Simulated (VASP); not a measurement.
Set up this calculation in VASP 6.6.1, as the native input.

- Task: single point
- Functional: PBE
- Dispersion: D3(BJ)
- Potentials or basis: VASP PAW PBE potentials, release 64 (C)
- Cutoff: 520 eV
- k mesh: 15 × 15 × 1
- Occupations: gaussian, width 0.1 eV
- Spin: no spin polarisation
- Dipole correction: yes
- Further INCAR settings: ALGO = Normal; EDIFF = 1e-06; NBANDS = 16; NELMDL = -8

The structure of C lies in POSCAR:

```
C
1.0
    2.4657189596      0.0000000000      0.0000000000
   -1.2328594798      2.1353752576      0.0000000000
    0.0000000000      0.0000000000     17.5000000000
C
4
Direct
    0.3333333333      0.6666666667      0.2571428571
    0.6666666667      0.3333333333      0.2571428571
    0.3333333333      1.1666666667      0.4462857143
    0.6666666667      0.8333333333      0.4462857143
```

The input as run:

INCAR

```
ALGO     = Normal         # electronic algorithm
DIPOL    = 0.5 0.5 0.352
EDIFF    = 1E-6           # SCF threshold, eV
ENCUT    = 520            # plane-wave cutoff, eV
GGA      = PE             # functional
GGA_COMPAT= F            
IDIPOL   = 3            
ISIF     = 2              # what is computed and relaxed
ISMEAR   = 0              # smearing method
IVDW     = 12             # dispersion correction
LASPH    = T              # aspherical terms in the spheres
LCHARG   = T              # write CHGCAR
LDIPOL   = T            
LELF     = T              # ELF
LREAL    = F              # projectors in reciprocal space
LVACPOTAV= T            
LVHAR    = T            
LWAVE    = F              # write WAVECAR
NBANDS   = 16             # bands
NELM     = 120            # most SCF steps
NELMDL   = -8           
PREC     = Accurate       # precision mode
SIGMA    = 0.1            # smearing width, eV
```

KPOINTS

```
k-points
0
Gamma
  15 15 1
```

Potentials or basis: VASP PAW PBE potentials, release 64 (C).

Launch:

```sh
$ cat potpaw_PBE.64/C/POTCAR > POTCAR
$ mpirun -np 1 vasp_std > vasp.out
```

Results of the run:

- Largest force: 0.020 eV/Å
- Dispersion energy per atom: -0.121 eV

Wall time 2.5 min on 1 thread of Intel(R) Xeon(R) Processor (Emerald Rapids), on a shared host, peak memory 0.24 GiB.
